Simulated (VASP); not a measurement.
Wanted: the native input for a VASP 6.6.1 run.

- Task: electric field gradients
- Functional: PBE
- Potentials or basis: VASP PAW PBE potentials, release 64 (Mg, Ti_sv, Cr_pv, S)
- Cutoff: 520 eV
- k mesh: 5 × 5 × 5
- Occupations: fermi-dirac, width 0.02 eV
- Spin: collinear spin, ferromagnetic start
- Starting moments: [0.0, 0.0, 1.0, 3.0, 3.0, 3.0, 0.0, 0.0, 0.0, 0.0, 0.0, 0.0, 0.0, 0.0] μB
- Dipole correction: no
- Further INCAR settings: ALGO = Normal; EDIFF = 1e-08; NBANDS = 67

The structure of Mg2TiCr3S8 lies in POSCAR:

```
Mg2TiCr3S8
1.0
    3.6424483509      2.1029685359      5.8839583811
   -3.6424483509      2.1029685359      5.8839583811
    0.0000000000     -4.2059370718      5.8839583811
Mg Ti Cr S
2 1 3 8
Direct
    0.8753267400      0.8753267400      0.8753267400
    0.1246732600      0.1246732600      0.1246732600
    0.5000000000      0.5000000000      0.5000000000
    0.5000000000      0.5000000000      0.0000000000
    0.0000000000      0.5000000000      0.5000000000
    0.5000000000      0.0000000000      0.5000000000
    0.7365671700      0.7365671700      0.7365671700
    0.2591344600      0.2591344600      0.7139270700
    0.2591344600      0.7139270700      0.2591344600
    0.7139270700      0.2591344600      0.2591344600
    0.7408655400      0.2860729300      0.7408655400
    0.2860729300      0.7408655400      0.7408655400
    0.2634328300      0.2634328300      0.2634328300
    0.7408655400      0.7408655400      0.2860729300
```

These files were run (other wordings do the same):

INCAR

```
  PREC = Accurate
  ENCUT = 520
  EDIFF = 1E-8
  ISMEAR = -1
  SIGMA = 0.02
  LREAL = False
  LASPH = True
  NELM = 150
  ALGO = Normal
  ISIF = 2
  LWAVE = False
  LCHARG = False
  ISPIN = 2
  MAGMOM = 0 0 1 3 3 3 0 0 0 0 0 0 0 0
  LORBIT = 11
  LMAXMIX = 4
  GGA = PE
  LEFG = True
  NBANDS = 67
  KPAR = 4
```

KPOINTS

```
Automatic mesh
0
Gamma
  5 5 5
```

Potentials or basis: VASP PAW PBE potentials, release 64 (Mg, Ti_sv, Cr_pv, S).

Launch:

```console
$ cat potpaw_PBE.64/Mg/POTCAR potpaw_PBE.64/Ti_sv/POTCAR potpaw_PBE.64/Cr_pv/POTCAR potpaw_PBE.64/S/POTCAR > POTCAR
$ mpirun -np 4 vasp_std > vasp.out
```

Results of the run:

The pressure is -0.9 GPa, the largest force is 0.015 eV/Å and the net moment is 8.73 μB per cell. The site moments are Mg +0.01; Ti -0.12; Cr +2.88; S -0.07, -0.04 (each value once) μB. The largest electric field gradient by atom is Mg -1.1; Ti -7.9; Cr +8.9; S -5.7, -29.7 (each value once) V/Å² and the valence electrons inside the program's atomic spheres are Mg 0.35; Ti 10.11; Cr 10.57; S 3.76, 3.77 (each value once).

Caveat: without QUAD_EFG the Cq values of the log hold for a quadrupole moment of 1 mb, not for the nuclei; the run started ferromagnetic, and an antiferromagnetic order may lie lower in energy.

Wall time 4.1 min on 4 MPI ranks on AMD EPYC 9R45 96-Core Processor (Zen 5), on a shared host, peak memory 0.86 GiB a rank.
